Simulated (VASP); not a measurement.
MnS:

```xyz
2
Lattice="0.0000 2.5870 2.5870 2.5870 0.0000 2.5870 2.5870 2.5870 0.0000" Properties=species:S:1:pos:R:3 pbc="T T T"
Mn    0.0000    0.0000    0.0000
S     2.5870    2.5870    2.5870
```

Base run:

| Quantity | Value |
| --- | --- |
| Program | VASP 6.6.1 |
| Functional | RPBE |
| Potentials or basis | VASP PAW PBE potentials, release 64 (Mn_pv, S) |
| Cutoff | 520 eV |
| k mesh | 9 × 9 × 9 |
| Occupations | fermi-dirac, width 0.05 eV |
| Spin | collinear spin, ferromagnetic start |
| Starting moments | [4.0, 0.0] μB |

Its results: pressure 1.7 GPa; net moment 4.72 μB per cell; site moments Mn +4.27; S +0.10 μB.

Question: The run is repeated on the same cell with these changes: functional from RPBE to PBE exchange alone; further incar settings from ALGO = Fast; EDIFF = 1e-07; NBANDS = 20 to ALGO = Normal; EDIFF = 1e-07; NBANDS = 20. What comes out?

Answer: Pressure 14.5 GPa; net moment 4.83 μB per cell; site moments Mn +4.36; S +0.10 μB.

Caveats: a cell with one magnetic atom can't hold antiferromagnetic order, which such compounds often take; the PAW data sets were made with another functional, which shifts forces and pressure a little (at least some runs); the cell stands under pressure (at least some runs).

Timing: of two timed runs behind this (inputs of 2 atoms), the shorter took 86 s of wall time and the longer 1.7 min, on one MPI rank of virtual AMD Turin. For example: RPBE single point, 1.7 min. Launch command: `mpirun -np 1 vasp_std > vasp.out`. The hosts were shared with other jobs.
